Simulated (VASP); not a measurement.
# K in VASP: single point with PBE

Aim: the single point of K with PBE.

All numbers are computed with VASP 6.6.1; they aren't measurements. Logs are shortened: lines on timing, memory, paths and dates and some standing lists are left out, and cuts for length are marked.

## 1. The cell of the first run

The cell holds a sublattice, 1 atom: a = 6.367 Å, b = 6.367 Å, c = 6.367 Å, α = 60.00°, β = 60.00°, γ = 60.00°.

## 2. Single point, PBE

INCAR

```
SYSTEM = K
PREC = Accurate
ENCUT = 400
EDIFF = 1E-6
ISMEAR = 0
SIGMA = 0.1
LREAL = .False.
LASPH = .True.
NELM = 120
ALGO = Normal
ISIF = 2
LWAVE = .False.
LCHARG = .False.
GGA = PE
NBANDS = 10
GGA_COMPAT = .False.
```

KPOINTS

```
regular mesh
0
Gamma
  6 6 6
  0 0 0
```

POSCAR

```
K
1.0
    0.0000000000      4.5020000000      4.5020000000
    4.5020000000      0.0000000000      4.5020000000
    4.5020000000      4.5020000000      0.0000000000
K
1
Direct
    0.5000000000      0.5000000000      0.5000000000
```

Potentials or basis: VASP PAW PBE potentials, release 64 (K_sv).

On the command line:

```console
cat potpaw_PBE.64/K_sv/POTCAR > POTCAR
mpirun -np 1 vasp_std > vasp.out
```

OUTCAR:

```text
SYSTEM = K
   PREC = Accurate
   ENCUT = 400
   EDIFF = 1E-6
   ISMEAR = 0
   LREAL = .False.
   LASPH = .True.
   NELM = 120
   ISIF = 2
   GGA = PE

 ion  position               nearest neighbor table
   1  0.500  0.500  0.500-

  LATTYP: Found a face centered cubic cell.
 ALAT       =     9.0040000000

  Lattice vectors:

 A1 = (   0.0000000000,   4.5020000000,   4.5020000000)
 A2 = (   4.5020000000,   0.0000000000,   4.5020000000)
 A3 = (   4.5020000000,   4.5020000000,   0.0000000000)

Analysis of symmetry for initial positions (statically):
=====================================================================
 Subroutine PRICEL returns:
 Original cell was already a primitive cell.

 Routine SETGRP: Setting up the symmetry group for a
 face centered cubic supercell.

 Subroutine GETGRP returns: Found 48 space group operations
 (whereof 48 operations were pure point group operations)
 out of a pool of 48 trial point group operations.

The static configuration has the point symmetry O_h .

Analysis of symmetry for dynamics (positions and initial velocities):
=====================================================================
 Subroutine PRICEL returns:
 Original cell was already a primitive cell.

 Routine SETGRP: Setting up the symmetry group for a
 face centered cubic supercell.

 Subroutine GETGRP returns: Found 48 space group operations
 (whereof 48 operations were pure point group operations)
 out of a pool of 48 trial point group operations.

The dynamic configuration has the point symmetry O_h .

 Subroutine INISYM returns: Found 48 space group operations
 (whereof 48 operations are pure point group operations),
 and found     1 'primitive' translations

----------------------------------------------------------------------------------------

                                     Primitive cell

  volume of cell :     182.4931

  direct lattice vectors                    reciprocal lattice vectors
     0.000000000  4.502000000  4.502000000    -0.111061750  0.111061750  0.111061750
     4.502000000  0.000000000  4.502000000     0.111061750 -0.111061750  0.111061750
     4.502000000  4.502000000  0.000000000     0.111061750  0.111061750 -0.111061750

  length of vectors
     6.366789458  6.366789458  6.366789458     0.192364594  0.192364594  0.192364594

  position of ions in fractional coordinates (direct lattice)
     0.500000000  0.500000000  0.500000000

  ion indices of the primitive-cell ions
   primitive index   ion index
                 1           1

----------------------------------------------------------------------------------------

 KPOINTS: regular mesh

Automatic generation of k-mesh.
 Grid dimensions read from file:
 generate k-points for:    6    6    6

 Generating k-lattice:

  Cartesian coordinates                     Fractional coordinates (reciprocal lattice)
    -0.018510292  0.018510292  0.018510292     0.166666667  0.000000000  0.000000000
     0.018510292 -0.018510292  0.018510292     0.000000000  0.166666667  0.000000000
     0.018510292  0.018510292 -0.018510292     0.000000000  0.000000000  0.166666667

  Length of vectors
     0.032060766  0.032060766  0.032060766

  Shift w.r.t. Gamma in fractional coordinates (k-lattice)
     0.000000000  0.000000000  0.000000000

 Subroutine IBZKPT returns following result:
 ===========================================

 Found     16 irreducible k-points:

 Following reciprocal coordinates:
            Coordinates               Weight
  0.000000  0.000000  0.000000      1.000000
  0.166667  0.000000  0.000000      8.000000
  0.333333  0.000000  0.000000      8.000000
  0.500000  0.000000  0.000000      4.000000
  0.166667  0.166667  0.000000      6.000000
  0.333333  0.166667  0.000000     24.000000
[... 8 lines left out ...]
 -0.333333  0.333333  0.166667     24.000000
 -0.333333  0.500000  0.166667     12.000000
   k-points           NKPTS =     16   k-points in BZ     NKDIM =     16   number of bands    NBANDS=     10
   number of dos      NEDOS =    301   number of ions     NIONS =      1
   total plane-waves  NPLWV =  74088
   dimension x,y,z NGX =    42 NGY =   42 NGZ =   42
   dimension x,y,z NGXF=    84 NGYF=   84 NGZF=   84
   ions per type =               1
   NGX,Y,Z   is equivalent  to a cutoff of  10.97, 10.97, 10.97 a.u.
   NGXF,Y,Z  is equivalent  to a cutoff of  21.93, 21.93, 21.93 a.u.
 SYSTEM =  K
   PREC   = accura    normal or accurate (medium, high low for compatibility)
   ISTART =      0    job   : 0-new  1-cont  2-samecut
   ICHARG =      2    charge: 1-file 2-atom 10-const
   ISPIN  =      1    spin polarized calculation?
   LNONCOLLINEAR =      F non collinear calculations
   LSORBIT =      F    spin-orbit coupling
   LASPH  =      T    aspherical Exc in radial PAW
   ENCUT  =  400.0 eV  29.40 Ry    5.42 a.u.  10.38 10.38 10.38*2*pi/ulx,y,z
   NELM   =    120;   NELMIN=  2; NELMDL= -5     # of ELM steps
   EDIFF  = 0.1E-05   stopping-criterion for ELM
   LREAL  =      F    real-space projection
   EDIFFG = 0.1E-04   stopping-criterion for IOM
   NSW    =      0    number of steps for IOM
   IBRION =     -1    ionic relax: 0-MD 1-quasi-New 2-CG
   NFREE  =      0    steps in history (QN), initial steepest desc. (CG)
   ISIF   =      2    stress and relaxation
   ISYM   =      2    0-nonsym 1-usesym 2-fastsym
   POTIM  = 0.5000    time-step for ionic-motion
   TEBEG  =    0.0;   TEEND  =   0.0 temperature during run
   PSTRESS=    0.0 pullay stress
   NELECT =       9.0000    total number of electrons
   NUPDOWN=      -1.0000    fix difference up-down
   EMIN   =  10.00;   EMAX   =-10.00  energy-range for DOS
   EFERMI =   0.00;   METHOD = LEGACY
   ISMEAR =     0;   SIGMA  =   0.10  broadening in eV -4-tet -1-fermi 0-gaus
   EFERMI_NEDOS =   21; number of points for ismear=-14 and -15
   IALGO  =     38    algorithm
   IMIX   =      4    mixing-type and parameters
     AMIX     =   0.40;   BMIX     =  1.00
     AMIX_MAG =   1.60;   BMIX_MAG =  1.00
  volume/ion in A,a.u.               =     182.49      1231.52
  Fermi-wavevector in a.u.,A,eV,Ry     =   0.600353  1.134503  4.903866  0.360424
  Thomas-Fermi vector in A             =   1.652180
   LORBIT       =      0    0 simple, 1 ext, 2 COOP (PROOUT), +10 PAW based schemes
   GGA     = PE    functional components
   LHFCALC =     F    Hartree Fock is set to
   AEXX    =    0.0000 exact exchange contribution
   IVDW    =     0    specifies the selected vdW correction
   LEPSILON=     F    determine dielectric tensor
   LRPA    =     F    only Hartree local field effects (RPA)
 non-spin polarized calculation
 Gauss-broadening in eV      SIGMA  =   0.10
  energy-cutoff  :      400.00
  volume of cell :      182.49
 maximum number of plane-waves:      3347
 NGX is ok and might be reduce to    42
   NGX = 21   NGY = 21   NGZ = 21

 number of electron       8.9999998 magnetization

 Free energy of the ion-electron system (eV)
  ---------------------------------------------------
  ext. energy  EPLUGINS =         0.00000000
  ---------------------------------------------------
  free energy    TOTEN  =        -0.65019426 eV

  energy without entropy =       -0.64279303  energy(sigma->0) =       -0.64649365

 E-fermi :  -1.3687     XC(G=0):  -3.8707

 val. band max:       -1.4278246802   @ k =   0.5000   0.3333   0.1667
 cond. band min:      -1.2429006279   @ k =   0.5000   0.1667   0.0000
 fundamental gap:      0.1849240523
 Fermi energy:        -1.3686979848

 k-point     1 :       0.0000    0.0000    0.0000
  band No.  band energies     occupation
      1     -34.2650      2.00000
      2     -17.7241      2.00000
      3     -17.7241      2.00000
      4     -17.7241      2.00000
      5      -2.4934      2.00000
      6       1.8437      0.00000
      7       1.8437      0.00000
      8       1.8437      0.00000
      9       2.5886      0.00000
     10       2.5886      0.00000

 k-point     2 :       0.1667    0.0000    0.0000
  band No.  band energies     occupation
      1     -34.2650      2.00000
      2     -17.7244      2.00000
      3     -17.7241      2.00000
      4     -17.7241      2.00000
      5      -2.3305      2.00000
      6       1.1536      0.00000
      7       1.8409      0.00000
      8       1.8409      0.00000
      9       2.4568      0.00000
     10       2.4739      0.00000

 k-point     3 :       0.3333    0.0000    0.0000
  band No.  band energies     occupation
      1     -34.2650      2.00000
      2     -17.7251      2.00000
      3     -17.7243      2.00000
      4     -17.7243      2.00000
      5      -1.8515      2.00000
      6       0.0088      0.00000
      7       1.7720      0.00000
      8       1.7720      0.00000
      9       2.2413      0.00000
     10       2.4491      0.00000

 k-point     4 :       0.5000    0.0000    0.0000
  band No.  band energies     occupation
      1     -34.2650      2.00000
      2     -17.7255      2.00000
      3     -17.7243      2.00000
      4     -17.7243      2.00000
      5      -1.2240      0.04067
      6      -0.8706      0.00000
      7       1.7170      0.00000
      8       1.7170      0.00000
      9       2.1537      0.00000
     10       2.5464      0.00000

 k-point     5 :       0.1667    0.1667    0.0000
  band No.  band energies     occupation
      1     -34.2650      2.00000
      2     -17.7244      2.00000
      3     -17.7242      2.00000
      4     -17.7242      2.00000
      5      -2.2761      2.00000
      6       1.4066      0.00000
      7       1.6443      0.00000
      8       1.6443      0.00000
      9       1.9720      0.00000
     10       2.4191      0.00000

 k-point     6 :       0.3333    0.1667    0.0000
  band No.  band energies     occupation
      1     -34.2650      2.00000
      2     -17.7249      2.00000
      3     -17.7243      2.00000
      4     -17.7243      2.00000
      5      -1.9012      2.00000
      6       0.5025      0.00000
      7       1.4303      0.00000
      8       1.5419      0.00000
      9       1.6208      0.00000
     10       2.4068      0.00000

 k-point     7 :       0.5000    0.1667    0.0000
  band No.  band energies     occupation
      1     -34.2650      2.00000
      2     -17.7253      2.00000
      3     -17.7245      2.00000
      4     -17.7244      2.00000
      5      -1.2429      0.07523
      6      -0.5534      0.00000
      7       1.0772      0.00000
      8       1.5598      0.00000
      9       1.5611      0.00000
     10       2.7422      0.00000

 k-point     8 :      -0.3333    0.1667    0.0000
  band No.  band energies     occupation
      1     -34.2650      2.00000
      2     -17.7252      2.00000
      3     -17.7246      2.00000
      4     -17.7243      2.00000
      5      -1.4865      1.90440
      6      -0.2264      0.00000
      7       0.8751      0.00000
      8       1.7316      0.00000
      9       1.8615      0.00000
     10       2.4662      0.00000

 k-point     9 :      -0.1667    0.1667    0.0000
  band No.  band energies     occupation
      1     -34.2650      2.00000
      2     -17.7248      2.00000
      3     -17.7244      2.00000
      4     -17.7242      2.00000
      5      -2.0615      2.00000
      6       0.7940      0.00000
      7       1.0348      0.00000
      8       2.0543      0.00000
      9       2.1284      0.00000
     10       2.3494      0.00000

 k-point    10 :       0.3333    0.3333    0.0000
  band No.  band energies     occupation
      1     -34.2650      2.00000
      2     -17.7251      2.00000
      3     -17.7245      2.00000
      4     -17.7245      2.00000
      5      -1.6341      1.99983
      6       0.7443      0.00000
      7       0.9164      0.00000
      8       1.3769      0.00000
      9       1.3769      0.00000
     10       1.5138      0.00000

 k-point    11 :       0.5000    0.3333    0.0000
  band No.  band energies     occupation
      1     -34.2650      2.00000
      2     -17.7253      2.00000
      3     -17.7247      2.00000
      4     -17.7246      2.00000
      5      -1.0646      0.00002
      6       0.1087      0.00000
      7       0.1770      0.00000
      8       1.1165      0.00000
      9       1.3540      0.00000
     10       2.2397      0.00000

 k-point    12 :      -0.3333    0.3333    0.0000
  band No.  band energies     occupation
      1     -34.2650      2.00000
      2     -17.7250      2.00000
      3     -17.7250      2.00000
      4     -17.7245      2.00000
      5      -0.8322      0.00000
      6      -0.1789      0.00000
      7      -0.1738      0.00000
      8       1.3558      0.00000
      9       1.4874      0.00000
     10       2.7921      0.00000

 k-point    13 :       0.5000    0.5000    0.0000
  band No.  band energies     occupation
      1     -34.2650      2.00000
      2     -17.7254      2.00000
      3     -17.7246      2.00000
      4     -17.7246      2.00000
      5      -0.6749      0.00000
      6      -0.5150      0.00000
      7       0.7397      0.00000
      8       1.2352      0.00000
      9       1.2758      0.00000
     10       1.2758      0.00000

 k-point    14 :       0.5000    0.3333    0.1667
  band No.  band energies     occupation
      1     -34.2650      2.00000
      2     -17.7251      2.00000
      3     -17.7247      2.00000
      4     -17.7244      2.00000
      5      -1.4278      1.59695
      6       0.3129      0.00000
      7       0.4550      0.00000
      8       0.9206      0.00000
      9       2.1385      0.00000
     10       2.3047      0.00000

 k-point    15 :      -0.3333    0.3333    0.1667
  band No.  band energies     occupation
      1     -34.2650      2.00000
      2     -17.7252      2.00000
      3     -17.7249      2.00000
      4     -17.7245      2.00000
      5      -0.7729      0.00000
      6      -0.5182      0.00000
      7       0.5122      0.00000
      8       0.5244      0.00000
      9       2.1765      0.00000
     10       2.5579      0.00000

 k-point    16 :      -0.3333    0.5000    0.1667
  band No.  band energies     occupation
      1     -34.2650      2.00000
      2     -17.7252      2.00000
      3     -17.7248      2.00000
      4     -17.7247      2.00000
      5      -0.4655      0.00000
      6      -0.3467      0.00000
      7       0.1468      0.00000
      8       0.2526      0.00000
      9       2.0728      0.00000
     10       2.3545      0.00000

------------------------ aborting loop because EDIFF is reached ----------------------------------------

  FORCE on cell =-STRESS in cart. coord.  units (eV):
  Direction    XX          YY          ZZ          XY          YZ          ZX
  --------------------------------------------------------------------------------------
  -------------------------------------------------------------------------------------
  Total       -0.6421842     -0.6421842     -0.6421842     -0.0000000      0.0000000      0.0000000
  in kB       -5.6379824     -5.6379824     -5.6379824     -0.0000000      0.0000000      0.0000000
  external PRESSURE =      -5.6379824 kB  Pullay stress =       0.0000000 kB

 VOLUME and BASIS-vectors are now :
 -----------------------------------------------------------------------------
  energy-cutoff  :      400.00
  volume of cell :      182.49
      direct lattice vectors                 reciprocal lattice vectors
     0.000000000  4.502000000  4.502000000    -0.111061750  0.111061750  0.111061750
     4.502000000  0.000000000  4.502000000     0.111061750 -0.111061750  0.111061750
     4.502000000  4.502000000  0.000000000     0.111061750  0.111061750 -0.111061750

 POSITION                                       TOTAL-FORCE (eV/Angst)
 -----------------------------------------------------------------------------------
      4.50200      4.50200      4.50200         0.000000      0.000000      0.000000
 -----------------------------------------------------------------------------------
    total drift:                               -0.000000     -0.000000     -0.000000

  FREE ENERGIE OF THE ION-ELECTRON SYSTEM (eV)
  ---------------------------------------------------
  free  energy   TOTEN  =        -0.6501942643 eV

  energy  without entropy=       -0.6427930332  energy(sigma->0) =       -0.64649365
```

Run time: 12 s. Hardware: 1 thread of Intel Xeon 6975P-C (Granite Rapids), shared host; peak memory 0.22 GiB.

What came out:

```
Free energy : -0.6502 eV
Pressure    : -0.6 GPa
```

Levels at points of the mesh, in eV from the Fermi level:
```tsv
k point	band 3	band 4	band 5	band 6	band 7	band 8
(0.00, 0.00, 0.00)	-16.36	-16.36	-1.12	3.21	3.21	3.21
(0.50, 0.00, 0.00)	-16.36	-16.36	0.14	0.50	3.09	3.09
(0.50, 0.50, 0.00)	-16.36	-16.36	0.69	0.85	2.11	2.60
```
